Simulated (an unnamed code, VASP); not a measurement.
# One calculation of Si2As2O, two programs

File INCAR:

```
SYSTEM = Si2As2O
  PREC = Accurate
  ENCUT = 600
  EDIFF = 1E-7
  ISMEAR = 0
  SIGMA = 0.1
  LREAL = .False.
  LASPH = .True.
  NELM = 60
  ALGO = Fast
  ISIF = 3
  LWAVE = .False.
  LCHARG = .False.
  GGA = PE
  IBRION = 2
  NSW = 100
  EDIFFG = -0.01
```

Contents of KPOINTS:

```
regular mesh
0
Gamma
  10 10 10
  0 0 0
```

POSCAR

```
Si2As2O
1.0
   -2.5764993631      2.5764993631      3.2417301289
    2.5764993631     -2.5764993631      3.2417301289
    2.5764993631      2.5764993631     -3.2417301289
Si As O
2 2 1
Direct
    0.2500000000      0.7500000000      0.5000000000
    0.7500000000      0.2500000000      0.5000000000
    0.2932722885      0.2932722885      0.0000000000
    0.7067277115      0.7067277115      0.0000000000
    0.0000000000      0.0000000000      0.0000000000
```

Input for the unnamed code:

```yaml
crystal:
  lattice:
    - [-2.5764993631, 2.5764993631, 3.2417301289]
    - [2.5764993631, -2.5764993631, 3.2417301289]
    - [2.5764993631, 2.5764993631, -3.2417301289]
  atoms:
    - { symbol: Si, position: [0.25, 0.75, 0.5] }
    - { symbol: Si, position: [0.75, 0.25, 0.5] }
    - { symbol: As, position: [0.2932722885, 0.2932722885, 0.0] }
    - { symbol: As, position: [0.7067277115, 0.7067277115, 0.0] }
    - { symbol: O, position: [0.0, 0.0, 0.0] }
basis:
  ecutwfc: 420
kpoints:
  mp_grid: { grid: [10, 10, 10] }
hamiltonian:
  xc: pbe
scf:
  occupations: { method: gaussian, width: 0.1 }
output:
  forces: true
  stress: true
  eigenvalues: true
  write_density: true
  write_potential: true
  elf: true
  volumetric_format: npy
relax:
  adjacent_minimum: "off"
  f_tol: 0.01
  max_steps: 80
  cell: { stress_tol: 0.05 }
```

Change from the starting cell: species swapped into the PrAs2Pd2 type (I4/mmm, No. 139).

Alike in both runs: task relaxation of cell and atoms; functional PBE; k mesh 10 × 10 × 10; occupations gaussian, width 0.1 eV; no spin polarisation.

|  | VASP | unnamed code |
| --- | --- | --- |
| version | VASP 6.6.1 | unnamed code |
| potentials or method | VASP PAW PBE potentials, release 64 (Si, As, O) | scalar-relativistic, plane waves, PAW |
| plane-wave cutoff (eV) | 600 | 420 |
| valence electrons in the cell | 24 | 44 |

```tsv
	VASP	unnamed code	unnamed code less VASP
gap on the k mesh at the Fermi level, each at its own relaxed structure (eV)	none	none	-
relaxed volume (Å³/atom)	17.24	17.23	-0.001
relaxed length of the cell vector where the two differ most in proportion (Å)	4.883	4.881	-0.0019
```

A gap of «none» marks a metal or a gap that the smearing closes. VASP's potentials hold 24 valence electrons a cell and the unnamed code's 44, so a difference there can come from the potentials and not from the codes.

How long it took:

|  | unnamed code | VASP |
| --- | --- | --- |
| wall time | 154 s | not given |
| run on | 1 thread | 1 core |
| processor | Intel Xeon at 2.5 GHz (Skylake/Cascade Lake) | virtual AMD Turin |
| launch command | `dft run input.yaml --threads 1 --pin off --max-ram 2560MiB --backend cpu --events-out ev --progress --plain --runs-dir out` | `mpirun -np 1 vasp_std > vasp.out` |

Each run was timed once on a host shared with other jobs, which can slow it. The unnamed code's time covers its whole relaxation, of 6 steps. The unnamed code was a development build.
